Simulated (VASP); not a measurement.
Write the native input for VASP 6.6.1 that does the following.

- Task: relaxation of cell and atoms
- Functional: PBEsol
- Potentials or basis: VASP PAW PBE potentials, release 64 (Pb_d, O)
- Cutoff: 600 eV
- k mesh: 8 × 8 × 6
- Occupations: gaussian, width 0.02 eV
- Spin: no spin polarisation
- Dipole correction: no
- Further INCAR settings: ALGO = Normal; EDIFF = 1e-07; IBRION = 2; EDIFFG = -0.005; NSW = 70; ISIF = 3

The structure of PbO lies in POSCAR:

```
PbO
1.0
    4.0343848701      0.0000000000      0.0000000000
    0.0000000000      4.0343848701      0.0000000000
    0.0000000000      0.0000000000      4.9932161123
Pb O
2 2
Direct
    0.0000000000      0.5000000000      0.2377510660
    0.5000000000      0.0000000000      0.7622489340
    0.0000000000      0.0000000000      0.0000000000
    0.5000000000      0.5000000000      0.0000000000
```

These files were run (other wordings do the same):

INCAR

```
SYSTEM = PbO
PREC = Accurate
ENCUT = 600
EDIFF = 1E-7
ISMEAR = 0
SIGMA = 0.02
LREAL = .False.
LASPH = .True.
NELM = 60
ALGO = Normal
ISIF = 3
LWAVE = .False.
LCHARG = .False.
GGA = PS
IBRION = 2
NSW = 70
EDIFFG = -0.005
```

KPOINTS

```
Automatic mesh
0
Gamma
  8 8 6
  0 0 0
```

Potentials or basis: VASP PAW PBE potentials, release 64 (Pb_d, O).

The run is started by

```bash
$ cat potpaw_PBE.64/Pb_d/POTCAR potpaw_PBE.64/O/POTCAR > POTCAR
$ mpirun -np 1 vasp_std > vasp.out
```

Results of the run:

```
Relaxed volume                        : 20.05 Å³/atom
Relaxed cell                          : a = 3.989 Å, b = 3.989 Å, c = 5.041 Å, α = 90.00°, β = 90.00°, γ = 90.00°
Space group after relaxing (to 0.1 Å) : P4/nmm (No. 129)
Energy gained by relaxing             : 3.3 meV/atom
Ionic steps                           : 9
Pressure after relaxing               : 0.0 GPa
Band gap on the k mesh                : 1.20 eV (least direct gap 2.22 eV)
```

Caveat: the PAW data sets were made with another functional, which shifts forces and pressure a little; spin-orbit coupling is left out, which moves the levels of the heavy elements.

Run time: 14 min on 1 thread of Intel Xeon 8259CL (shared host), peak memory 0.29 GiB.
